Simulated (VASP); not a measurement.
A run of VASP 6.6.1 is set up as follows.

INCAR

```
PREC     = Accurate       # precision mode
ENCUT    = 520            # plane-wave cutoff, eV
EDIFF    = 1E-6           # SCF threshold, eV
ISMEAR   = -1             # smearing method
SIGMA    = 0.05           # smearing width, eV
LREAL    = False          # projectors in reciprocal space
LASPH    = True           # aspherical terms in the spheres
NELM     = 120            # most SCF steps
ALGO     = Normal         # electronic algorithm
ISIF     = 2              # what is computed and relaxed
LWAVE    = False          # write WAVECAR
LCHARG   = True           # write CHGCAR
GGA      = PS             # functional
LELF     = True           # ELF
LVHAR    = True         
NBANDS   = 16             # bands
GGA_COMPAT= False
```

File KPOINTS:

```
regular mesh
0
Gamma
  3 5 6
```

POSCAR

```
H3F2
1.0
   -2.2143260000      4.3291880000      2.3401770000
    2.1868430000     -0.0100910000      2.3328780000
    2.1264690000      2.0955240000      0.0502830000
H F
3 2
Direct
    0.1739232948      0.4213493058      0.2022588121
    0.3825918420      0.1158950699      0.7054533787
    0.8522496279      0.6965657629      0.7666622683
    0.9875051420      0.0070692793      0.0218446199
    0.4994198306      0.4816387657      0.0098585743
```

Potentials or basis: VASP PAW PBE potentials, release 64 (H, F).

Launch:

```bash
$ cat potpaw_PBE.64/H/POTCAR potpaw_PBE.64/F/POTCAR > POTCAR
$ mpirun -np 1 vasp_std > vasp.out
```

Problem. Estimate the pressure.

Solution. -18.8 GPa.

Problem. What does it give for the band gap on the k mesh?

Solution. Zero (an odd number of electrons rules out a gap without spin polarisation).

Problem. What does it give for the largest force?

Solution. 1.030 eV/Å.

Forces on the atoms (eV/Å):
```
H   -0.425  0.465  0.438
H   -0.401 -0.462  0.427
H    0.257 -0.185  0.324
F   -0.320  0.128 -0.669
F    0.888  0.053 -0.520
```

Caveat: the k points lie up to 0.44 Å⁻¹ apart, too coarse for converged energies and pressures of a metal; the nearest neighbours stand farther apart than a usual bond; the PAW data sets were made with another functional, which shifts forces and pressure a little; an odd number of electrons without spin polarisation forces a metal; a magnetic or distorted state may lie lower.

Time and hardware: the PBEsol single point behind this (5 atoms in its input) took 18 s of wall time on one MPI rank of Intel Xeon (Emerald Rapids). The host was shared with other jobs, which can slow a run.
